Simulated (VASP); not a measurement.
Here is a VASP 6.6.1 calculation.

File INCAR:

```
PREC = Accurate
ENCUT = 600
EDIFF = 1E-6
ISMEAR = 0
SIGMA = 0.05
LREAL = F
LASPH = T
NELM = 200
ALGO = Normal
ISIF = 2
LWAVE = F
LCHARG = T
ISPIN = 2
MAGMOM = 0 0.33 0.03 0.03 0.03
LORBIT = 11
NUPDOWN = 0.75
LMAXMIX = 4
LDAU = T
LDAUTYPE = 2
LDAUL = -1 2 -1
LDAUU = 0 1 0
LDAUJ = 0 0 0
LDAUPRINT = 1
GGA = CA
LELF = T
LVHAR = T
NBANDS = 32
GGA_COMPAT = F
```

Contents of KPOINTS:

```
regular mesh
0
Gamma
  5 5 5
```

Contents of POSCAR:

```
NaWO3
1.0
    3.8499971900      0.0000000000      0.0000000000
    0.0000000000      3.8499971900      0.0000000000
    0.0000000000      0.0000000000      3.8499971900
Na W O
1 1 3
Direct
    0.0000000000      0.0000000000      0.0000000000
    0.5000000000      0.5000000000      0.5000000000
    0.0000000000      0.5000000000      0.5000000000
    0.5000000000      0.5000000000      0.0000000000
    0.5000000000      0.0000000000      0.5000000000
```

Potentials or basis: VASP PAW LDA potentials, release 64 (Na_pv, W_sv, O).

Run with:

```console
$ cat potpaw_LDA.64/Na_pv/POTCAR potpaw_LDA.64/W_sv/POTCAR potpaw_LDA.64/O/POTCAR > POTCAR
$ mpirun -np 1 vasp_std > vasp.out
```

Q: Predict the pressure.

A: 3.2 GPa.

Eigenvalues of the final occupation matrices:
```tsv
site	spin	trace	eigenvalues
site 2 d	1	1.90	0.35 0.35 0.40 0.40 0.40
site 2 d	2	1.35	0.22 0.22 0.22 0.34 0.34
```

Caveat: the cell stands under pressure; spin-orbit coupling is left out, which moves the levels of the heavy elements; the total moment is fixed, so each spin has its own Fermi level and the state may be an excited one.

Run time: the LDA+U single point behind this (5 atoms in its input) took 57 s on one MPI rank of Intel Xeon (Emerald Rapids). The host was shared, so the time is rough.
